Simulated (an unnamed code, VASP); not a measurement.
Two plane-wave programs on ZnCd2Te2S

```xyz
6
Lattice="5.3610 0.0000 0.0000 0.0000 5.3610 0.0000 0.0000 0.0000 6.0951" Properties=species:S:1:pos:R:3 pbc="T T T"
Zn    2.6805    2.6805    0.0000
Cd    2.6805    0.0000    3.0475
Cd    0.0000    2.6805    3.0475
Te    2.6805    0.0000    0.0000
Te    0.0000    2.6805    0.0000
S     0.0000    0.0000    3.0475
```

Alike in both runs: functional PBE; k mesh 8 × 8 × 6; occupations gaussian, width 0.1 eV; no spin polarisation.

The unnamed code relaxed the structure, and its values are those at the end. VASP's run is a single point on that final structure, the one shown.

```csv
,VASP,unnamed code
version,VASP 6.6.1,unnamed code
potentials or method,"VASP PAW PBE potentials, release 64 (Zn, Cd, Te, S)","scalar-relativistic, plane waves, PAW"
plane-wave cutoff (eV),520,420
valence electrons in the cell,54,90
```

VASP gave:

```
gap on the k mesh at the Fermi level (eV) : none
pressure (GPa)                            : 0.1
```

Estimate the unnamed code's values.

gap on the k mesh at the Fermi level (eV): none; pressure (GPa): 0.0.

A gap of «none» marks a metal or a gap that the smearing closes. VASP's potentials hold 54 valence electrons a cell and the unnamed code's 90, so a difference there can come from the potentials and not from the codes.

Neither program's run includes spin-orbit coupling.

Time and hardware:

- unnamed code: 197 s of wall time on 1 thread of an Intel Xeon at 2.5 GHz (Skylake/Cascade Lake), started by `dft run input.yaml --threads 1 --pin off --max-ram 2560MiB --backend cpu --events-out ev --progress --plain --runs-dir out`.

Each run was timed once on a shared host, so it is rough. The unnamed code's time covers its whole relaxation, of 3 steps. The unnamed code was a development build.
